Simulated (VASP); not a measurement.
# Cs8Ca7GeF24 (a cell with a defect) in VASP: single point with r2SCAN

Aim: the single point of Cs8Ca7GeF24 (a cell with a defect) with r2SCAN.

All numbers are computed with VASP 6.6.1; they aren't measurements. Logs are shortened: lines on timing, memory, paths and dates and some standing lists are left out, and cuts for length are marked.

### 1 The cell of the first run

The cell holds a defect, 40 atoms: a = 8.989 Å, b = 8.989 Å, c = 8.989 Å, α = 90.00°, β = 90.00°, γ = 90.00°.

### 2 Single point, r2SCAN

POSCAR

```
Cs8Ca7GeF24
1.0
    8.9888280000      0.0000000000      0.0000000000
    0.0000000000      8.9888280000      0.0000000000
    0.0000000000      0.0000000000      8.9888280000
Cs Ge Ca F
8 1 7 24
Direct
    0.0000140000      0.0000950000      0.9998470000
    0.0004020000      0.0004450000      0.4995240000
    0.9996450000      0.5003160000      0.9998240000
    0.0001080000      0.5000950000      0.4994510000
    0.4991600000      0.0007460000      0.0004410000
    0.4986830000      0.0013070000      0.4987770000
    0.4995000000      0.4994990000      0.0002820000
    0.4990370000      0.4992430000      0.4990200000
    0.2489780000      0.2502370000      0.2494420000
    0.2492710000      0.2502950000      0.7502330000
    0.2494130000      0.7501450000      0.2495520000
    0.2497030000      0.7501830000      0.7496690000
    0.7505400000      0.2502120000      0.2494660000
    0.7496170000      0.2502690000      0.7495530000
    0.7495920000      0.7502540000      0.2496530000
    0.7493920000      0.7503720000      0.7494320000
    0.2482860000      0.2502270000      0.0012860000
    0.2485080000      0.2500450000      0.5001490000
    0.2498170000      0.7498690000      0.9998720000
    0.2497220000      0.7502940000      0.4993740000
    0.7504800000      0.2503900000      0.9998150000
    0.7504640000      0.2504170000      0.4992500000
    0.7491940000      0.7505640000      0.9997070000
    0.7495070000      0.7503450000      0.4993390000
    0.0021030000      0.2502840000      0.2489130000
    0.9997440000      0.2503000000      0.7500300000
    0.9997680000      0.7502560000      0.2495510000
    0.9996710000      0.7505850000      0.7496810000
    0.5007980000      0.2501020000      0.2488880000
    0.4991970000      0.2507060000      0.7503960000
    0.4992630000      0.7501850000      0.2500420000
    0.4994010000      0.7500160000      0.7493150000
    0.2483080000      0.0006630000      0.2489460000
    0.2499510000      0.0005250000      0.7501300000
    0.2484320000      0.4996370000      0.2493140000
    0.2495070000      0.5000040000      0.7499150000
    0.7506420000      0.0005270000      0.2496290000
    0.7489310000      0.0004800000      0.7493010000
    0.7504640000      0.4999920000      0.2494990000
    0.7494030000      0.5002130000      0.7493160000
```

INCAR.step1

```
PREC = Accurate ; ENCUT = 520
ISMEAR = -1 ; SIGMA = 0.05
LREAL = Auto ; LASPH = True
NELM = 60 ; NBANDS = 188
ISYM = 0 ; GGA = PE
ALGO = Normal ; EDIFF = 1E-4
LWAVE = True ; LCHARG = False
```

INCAR.step2

```
PREC = Accurate ; ENCUT = 520
EDIFF = 1E-6 ; ISMEAR = -1
SIGMA = 0.05 ; LREAL = Auto
LASPH = True ; NELM = 60
ALGO = Normal ; ISIF = 2
LWAVE = False ; LCHARG = False
METAGGA = R2SCAN ; LMIXTAU = True
NBANDS = 188 ; ISYM = 0
ISTART = 1
```

KPOINTS

```
Automatic mesh
0
Gamma
  1 1 1
  0.25 0.25 0.25
```

Potentials or basis: VASP PAW PBE potentials, release 64 (Cs_sv, Ge_d, Ca_sv, F).

On the command line:

```console
cat potpaw_PBE.64/Cs_sv/POTCAR potpaw_PBE.64/Ge_d/POTCAR potpaw_PBE.64/Ca_sv/POTCAR potpaw_PBE.64/F/POTCAR > POTCAR
cp INCAR.step1 INCAR
mpirun -np 1 vasp_std > vasp.out
cp INCAR.step2 INCAR
mpirun -np 1 vasp_std > vasp.out
```

OUTCAR:

```text
PREC = Accurate
   ENCUT = 520
   EDIFF = 1E-6
   ISMEAR = -1
   LREAL = Auto
   LASPH = True
   NELM = 60
   ISIF = 2
   METAGGA = R2SCAN
   ISYM = 0
   ISTART = 1

 ion  position               nearest neighbor table
   1  0.000  0.000  1.000-
   2  0.000  0.000  0.500-
   3  1.000  0.500  1.000-
   4  0.000  0.500  0.499-
   5  0.499  0.001  0.000-
   6  0.499  0.001  0.499-
   7  0.499  0.499  0.000-
   8  0.499  0.499  0.499-
   9  0.249  0.250  0.249-  25 2.22  17 2.23  35 2.24  33 2.24  18 2.25  29 2.26
  10  0.249  0.250  0.750-  26 2.24  36 2.24  34 2.25  30 2.25  18 2.25  17 2.26
  11  0.249  0.750  0.250-  27 2.24  19 2.24  20 2.25  31 2.25  35 2.25  33 2.25
  12  0.250  0.750  0.750-  32 2.24  28 2.25  36 2.25  19 2.25  20 2.25  34 2.25
  13  0.751  0.250  0.249-  21 2.24  37 2.24  29 2.24  39 2.25  22 2.25  25 2.26
  14  0.750  0.250  0.750-  38 2.25  40 2.25  26 2.25  21 2.25  22 2.25  30 2.25
  15  0.750  0.750  0.250-  24 2.24  23 2.25  27 2.25  39 2.25  37 2.25  31 2.25
  16  0.749  0.750  0.749-  32 2.25  24 2.25  38 2.25  40 2.25  23 2.25  28 2.25
  17  0.248  0.250  0.001-   9 2.23  10 2.26
  18  0.249  0.250  0.500-  10 2.25   9 2.25
  19  0.250  0.750  1.000-  11 2.24  12 2.25
  20  0.250  0.750  0.499-  11 2.25  12 2.25
  21  0.750  0.250  1.000-  13 2.24  14 2.25
  22  0.750  0.250  0.499-  13 2.25  14 2.25
[... 16 lines left out ...]
  39  0.750  0.500  0.249-  13 2.25  15 2.25
  40  0.749  0.500  0.749-  14 2.25  16 2.25

IMPORTANT INFORMATION: All symmetrisations will be switched off!
NOSYMM: (Re-)initialisation of all symmetry stuff for point group C_1.

----------------------------------------------------------------------------------------

                                     Primitive cell

  volume of cell :     726.2886

  direct lattice vectors                    reciprocal lattice vectors
     8.988828000  0.000000000  0.000000000     0.111249208  0.000000000  0.000000000
     0.000000000  8.988828000  0.000000000     0.000000000  0.111249208  0.000000000
     0.000000000  0.000000000  8.988828000     0.000000000  0.000000000  0.111249208

  length of vectors
     8.988828000  8.988828000  8.988828000     0.111249208  0.111249208  0.111249208

  position of ions in fractional coordinates (direct lattice)
     0.000014000  0.000095000  0.999847000
     0.000402000  0.000445000  0.499524000
     0.999645000  0.500316000  0.999824000
     0.000108000  0.500095000  0.499451000
     0.499160000  0.000746000  0.000441000
     0.498683000  0.001307000  0.498777000
[... 32 lines left out ...]
     0.750464000  0.499992000  0.249499000
     0.749403000  0.500213000  0.749316000

  ion indices of the primitive-cell ions
   primitive index   ion index
                 1           1
                 2           2
                 3           3
                 4           4
                 5           5
                 6           6
[... 32 lines left out ...]
                39          39
                40          40

----------------------------------------------------------------------------------------

 KPOINTS: Automatic mesh

Automatic generation of k-mesh.
 Grid dimensions read from file:
 generate k-points for:    1    1    1

 Generating k-lattice:

  Cartesian coordinates                     Fractional coordinates (reciprocal lattice)
     0.111249208  0.000000000  0.000000000     1.000000000  0.000000000  0.000000000
     0.000000000  0.111249208  0.000000000     0.000000000  1.000000000  0.000000000
     0.000000000  0.000000000  0.111249208     0.000000000  0.000000000  1.000000000

  Length of vectors
     0.111249208  0.111249208  0.111249208

  Shift w.r.t. Gamma in fractional coordinates (k-lattice)
     0.250000000  0.250000000  0.250000000

 Subroutine IBZKPT returns following result:
 ===========================================

 Found      4 irreducible k-points:

 Following reciprocal coordinates:
            Coordinates               Weight
  0.250000  0.250000  0.250000      2.000000
 -0.250000  0.250000  0.250000      2.000000
 -0.250000 -0.250000  0.250000      2.000000
  0.250000 -0.250000  0.250000      2.000000
   k-points           NKPTS =      4   k-points in BZ     NKDIM =      4   number of bands    NBANDS=    188
   number of dos      NEDOS =    301   number of ions     NIONS =     40
   total plane-waves  NPLWV = 343000
   dimension x,y,z NGX =    70 NGY =   70 NGZ =   70
   dimension x,y,z NGXF=   140 NGYF=  140 NGZF=  140
   ions per type =               8   1   7  24
   NGX,Y,Z   is equivalent  to a cutoff of  12.95, 12.95, 12.95 a.u.
   NGXF,Y,Z  is equivalent  to a cutoff of  25.89, 25.89, 25.89 a.u.
 SYSTEM =  unknown system
   PREC   = accura    normal or accurate (medium, high low for compatibility)
   ISTART =      1    job   : 0-new  1-cont  2-samecut
   ICHARG =      0    charge: 1-file 2-atom 10-const
   ISPIN  =      1    spin polarized calculation?
   LNONCOLLINEAR =      F non collinear calculations
   LSORBIT =      F    spin-orbit coupling
   LASPH  =      T    aspherical Exc in radial PAW
   ENCUT  =  520.0 eV  38.22 Ry    6.18 a.u.  16.71 16.71 16.71*2*pi/ulx,y,z
   NELM   =     60;   NELMIN=  2; NELMDL=  0     # of ELM steps
   EDIFF  = 0.1E-05   stopping-criterion for ELM
   LREAL  =      T    real-space projection
   EDIFFG = 0.1E-04   stopping-criterion for IOM
   NSW    =      0    number of steps for IOM
   IBRION =     -1    ionic relax: 0-MD 1-quasi-New 2-CG
   NFREE  =      0    steps in history (QN), initial steepest desc. (CG)
   ISIF   =      2    stress and relaxation
   ISYM   =      0    0-nonsym 1-usesym 2-fastsym
   POTIM  = 0.5000    time-step for ionic-motion
   TEBEG  =    0.0;   TEEND  =   0.0 temperature during run
   PSTRESS=    0.0 pullay stress
   NELECT =     324.0000    total number of electrons
   NUPDOWN=      -1.0000    fix difference up-down
   EMIN   =  10.00;   EMAX   =-10.00  energy-range for DOS
   EFERMI =   0.00;   METHOD = LEGACY
   ISMEAR =    -1;   SIGMA  =   0.05  broadening in eV -4-tet -1-fermi 0-gaus
   EFERMI_NEDOS =   21; number of points for ismear=-14 and -15
   IALGO  =     38    algorithm
   IMIX   =      4    mixing-type and parameters
     AMIX     =   0.40;   BMIX     =  1.00
     AMIX_MAG =   1.60;   BMIX_MAG =  1.00
  volume/ion in A,a.u.               =      18.16       122.53
  Fermi-wavevector in a.u.,A,eV,Ry     =   1.250893  2.363845 21.289483  1.564733
  Thomas-Fermi vector in A             =   2.384866
   LORBIT       =      0    0 simple, 1 ext, 2 COOP (PROOUT), +10 PAW based schemes
   METAGGA = R2SCAN    functional components
   LHFCALC =     F    Hartree Fock is set to
   AEXX    =    0.0000 exact exchange contribution
   IVDW    =     0    specifies the selected vdW correction
   LEPSILON=     F    determine dielectric tensor
   LRPA    =     F    only Hartree local field effects (RPA)
 non-spin polarized calculation
  energy-cutoff  :      520.00
  volume of cell :      726.29
 maximum number of plane-waves:     19552
 NGX is ok and might be reduce to    70

 number of electron     324.0000268 magnetization

 Free energy of the ion-electron system (eV)
  ---------------------------------------------------
  ext. energy  EPLUGINS =         0.00000000
  ---------------------------------------------------
  free energy    TOTEN  =      -480.41196162 eV

  energy without entropy =     -480.41196162  energy(sigma->0) =     -480.41196162

 E-fermi :   1.6758     XC(G=0):  -9.7408

 val. band max:        0.3574862945   @ k =  -0.2500  -0.2500   0.2500
 cond. band min:       6.1015961644   @ k =  -0.2500  -0.2500   0.2500
 fundamental gap:      5.7441098699
 Fermi energy:         1.6758166651

 k-point     1 :       0.2500    0.2500    0.2500
  band No.  band energies     occupation
      1     -38.9592      2.00000
      2     -38.9575      2.00000
      3     -38.9571      2.00000
      4     -38.9044      2.00000
      5     -38.9036      2.00000
      6     -38.9019      2.00000
[... 166 lines left out ...]
    173       7.6555      0.00000
    174       7.7358      0.00000

 k-point     2 :      -0.2500    0.2500    0.2500
  band No.  band energies     occupation
      1     -38.9592      2.00000
      2     -38.9575      2.00000
      3     -38.9571      2.00000
      4     -38.9044      2.00000
      5     -38.9036      2.00000
      6     -38.9019      2.00000
[... 166 lines left out ...]
    173       7.6555      0.00000
    174       7.7351      0.00000

 k-point     3 :      -0.2500   -0.2500    0.2500
  band No.  band energies     occupation
      1     -38.9592      2.00000
      2     -38.9575      2.00000
      3     -38.9571      2.00000
      4     -38.9044      2.00000
      5     -38.9036      2.00000
      6     -38.9019      2.00000
[... 166 lines left out ...]
    173       7.6565      0.00000
    174       7.7357      0.00000

 k-point     4 :       0.2500   -0.2500    0.2500
  band No.  band energies     occupation
      1     -38.9592      2.00000
      2     -38.9575      2.00000
      3     -38.9571      2.00000
      4     -38.9044      2.00000
      5     -38.9036      2.00000
      6     -38.9019      2.00000
[... 166 lines left out ...]
    173       7.6554      0.00000
    174       7.7360      0.00000
 [bands above 174 left out]

------------------------ aborting loop because EDIFF is reached ----------------------------------------

  FORCE on cell =-STRESS in cart. coord.  units (eV):
  Direction    XX          YY          ZZ          XY          YZ          ZX
  --------------------------------------------------------------------------------------
  -------------------------------------------------------------------------------------
  Total        4.9874892      4.9861890      4.9896920      0.0035719      0.0029078     -0.0032110
  in kB       11.0022964     10.9994283     11.0071558      0.0078796      0.0064145     -0.0070835
  external PRESSURE =      11.0029601 kB  Pullay stress =       0.0000000 kB

 VOLUME and BASIS-vectors are now :
 -----------------------------------------------------------------------------
  energy-cutoff  :      520.00
  volume of cell :      726.29
      direct lattice vectors                 reciprocal lattice vectors
     8.988828000  0.000000000  0.000000000     0.111249208  0.000000000  0.000000000
     0.000000000  8.988828000  0.000000000     0.000000000  0.111249208  0.000000000
     0.000000000  0.000000000  8.988828000     0.000000000  0.000000000  0.111249208

 POSITION                                       TOTAL-FORCE (eV/Angst)
 -----------------------------------------------------------------------------------
      0.00013      0.00085      8.98745        -0.002226      0.004478      0.000076
      0.00361      0.00400      4.49014        -0.003393      0.004265     -0.003501
      8.98564      4.49725      8.98725         0.006083     -0.002442      0.000240
      0.00097      4.49527      4.48948         0.003197     -0.004909     -0.001106
      4.48686      0.00671      0.00396         0.000067      0.004424      0.000466
      4.48258      0.01175      4.48342         0.002738     -0.000288     -0.000852
[... 32 lines left out ...]
      6.74579      4.49434      2.24270         0.001149      0.001561     -0.001747
      6.73625      4.49633      6.73547         0.000403     -0.001074      0.000137
 -----------------------------------------------------------------------------------
    total drift:                                0.011596     -0.008955      0.010950

  FREE ENERGIE OF THE ION-ELECTRON SYSTEM (eV)
  ---------------------------------------------------
  free  energy   TOTEN  =      -480.4119616165 eV

  energy  without entropy=     -480.4119616165  energy(sigma->0) =     -480.41196162
```

Run time: 1.8 h. Hardware: 1 thread of Intel Xeon Platinum 8375C at 2.90GHz (Ice Lake), shared host; peak memory 1 GiB.

Results:

```
Free energy            : -480.4120 eV
Pressure               : 1.1 GPa
Largest force          : 0.044 eV/Å
Band gap on the k mesh : 5.74 eV
```

Forces in eV/Å, atoms in the order of the input:
```
Cs  -0.002  0.004  0.000
Cs  -0.003  0.004 -0.004
Cs   0.006 -0.002  0.000
Cs   0.003 -0.005 -0.001
Cs   0.000  0.004  0.000
Cs   0.003  0.000 -0.001
Cs  -0.007  0.001  0.004
Cs  -0.005 -0.001 -0.006
Ge  -0.015  0.004 -0.014
Ca   0.014 -0.002  0.002
Ca   0.008 -0.003  0.005
Ca   0.005  0.001  0.002
Ca   0.003  0.000  0.006
Ca  -0.002  0.001  0.006
Ca   0.002  0.001  0.002
Ca  -0.001 -0.002  0.003
F   -0.002  0.001  0.044
F   -0.005  0.002 -0.034
F   -0.002  0.002 -0.003
F   -0.004  0.002  0.002
F    0.001 -0.001 -0.006
F    0.000 -0.001  0.003
F   -0.002 -0.001 -0.003
F   -0.001  0.000  0.008
F    0.040 -0.001  0.001
F   -0.006  0.000  0.000
F   -0.003  0.000 -0.001
F    0.001  0.000 -0.003
F   -0.024  0.002 -0.003
F    0.003 -0.001 -0.002
F    0.001  0.002 -0.005
F    0.003  0.002  0.000
F   -0.001  0.040  0.001
F   -0.003 -0.005  0.001
F   -0.003 -0.044 -0.002
F   -0.003  0.001  0.001
F   -0.001 -0.005 -0.001
F    0.002 -0.002  0.000
F    0.001  0.002 -0.002
F    0.000 -0.001  0.000
```

Levels at points of the mesh, in eV from the valence-band top:
| k point | band 160 | band 161 | band 162 | band 163 | band 164 | band 165 |
| --- | --- | --- | --- | --- | --- | --- |
| (0.25, 0.25, 0.25) | -2.53 | -2.52 | 0.00 | 5.75 | 5.78 | 5.78 |

Caveat: the PAW data sets were made with another functional, which shifts forces and pressure a little; spin-orbit coupling is left out, which moves the levels of the heavy elements.
